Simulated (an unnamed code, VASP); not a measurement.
**One calculation of GaSe, two programs**

```
CELL_PARAMETERS angstrom
3.79935 0.00000 0.00000
-1.89967 3.29033 0.00000
0.00000 0.00000 16.12950
ATOMIC_POSITIONS crystal
Ga 0.33333 0.66667 0.92569
Ga 0.66667 0.33333 0.42569
Ga 0.33333 0.66667 0.57431
Ga 0.66667 0.33333 0.07431
Se 0.33333 0.66667 0.15572
Se 0.66667 0.33333 0.65572
Se 0.33333 0.66667 0.34428
Se 0.66667 0.33333 0.84428
```

Change from the starting cell: volume scaled by 1.04, ions relaxed.

Alike in both runs: functional PBE; k mesh 14 × 14 × 3; occupations fermi-dirac, width 0.05 eV; no spin polarisation.

The unnamed code relaxed the structure, and its values are those at the end. VASP's run is a single point on that final structure, the one shown.

```csv
,VASP,unnamed code
version,VASP 6.6.1,unnamed code
potentials or method,"VASP PAW PBE potentials, release 64 (Ga_d, Se)","plane-wave PAW, scalar-relativistic"
plane-wave cutoff (eV),500,420
valence electrons in the cell,76,116
```

The unnamed code gave:

| Quantity | Value |
| --- | --- |
| pressure (GPa) | -0.2 |
| rms of the force components (eV/Å) | 0.004 |

Problem. What did VASP give for the same quantities?

Solution. Pressure (GPa): -0.1; rms of the force components (eV/Å): 0.016.

VASP's potentials hold 76 valence electrons a cell and the unnamed code's 116, so a difference there can come from the potentials and not from the codes. The unnamed code's warnings: stress scf threshold loose.

Run times:

- unnamed code: 44 s of wall time on 1 thread of an Intel Xeon 6975P-C (Granite Rapids), started by `dft run input.yaml --threads 1 --pin off --max-ram 3072MiB --backend cpu --events-out ev --progress --plain --runs-dir out`.

Each run was timed once on a host shared with other jobs, which can slow it. The unnamed code's time covers its whole relaxation, of 3 steps. The unnamed code was a development build. These times show the scale of the cost.
